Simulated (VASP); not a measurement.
Here is a VASP 6.6.1 calculation.

The input POSCAR:

```
NbC
1.0
    0.0000000000      2.2345500000      2.2345500000
    2.2345500000      0.0000000000      2.2345500000
    2.2345500000      2.2345500000      0.0000000000
Nb C
1 1
Direct
    0.0000000000      0.0000000000      0.0000000000
    0.5000000000      0.5000000000      0.5000000000
```

INCAR.step1

```
SYSTEM = NbC
ALGO = Normal
EDIFF = 1E-5
ENCUT = 520
GGA = PE
GGA_COMPAT = .False.
ISIF = 2
ISMEAR = 1
LASPH = .True.
LCHARG = .False.
LREAL = .False.
LWAVE = .True.
NBANDS = 16
NELM = 120
PREC = Accurate
SIGMA = 0.15
```

Contents of INCAR.step2:

```
SYSTEM = NbC
AEXX = 0.25
ALGO = Normal
EDIFF = 1E-6
ENCUT = 520
GGA = PE
GGA_COMPAT = .False.
ISIF = 2
ISMEAR = 1
ISTART = 1
IVDW = 12
LASPH = .True.
LCHARG = .False.
LHFCALC = .True.
LREAL = .False.
LWAVE = .False.
NBANDS = 16
NELM = 120
PREC = Accurate
PRECFOCK = Normal
SIGMA = 0.15
```

File KPOINTS:

```
k-points
0
Gamma
  7 7 7
  0 0 0
```

Potentials or basis: VASP PAW PBE potentials, release 64 (Nb_sv, C).

Command:

```console
$ cat potpaw_PBE.64/Nb_sv/POTCAR potpaw_PBE.64/C/POTCAR > POTCAR
$ cp INCAR.step1 INCAR
$ mpirun -np 1 vasp_std > vasp.out
$ cp INCAR.step2 INCAR
$ mpirun -np 1 vasp_std > vasp.out
```

(1) Estimate the band gap on the k mesh.

(2) Predict the pressure.

Results:

(1) zero (an odd number of electrons rules out a gap without spin polarisation).

(2) -12.5 GPa.

Caveat: the cell stands under tension; the PAW data sets were made with another functional, which shifts forces and pressure a little.

Cost: the PBE0+D3(BJ) single point behind this (2 atoms in its input) needed 19 min of wall time on one MPI rank of Intel Xeon 6975P-C (Granite Rapids). The host was shared, so the time is rough.
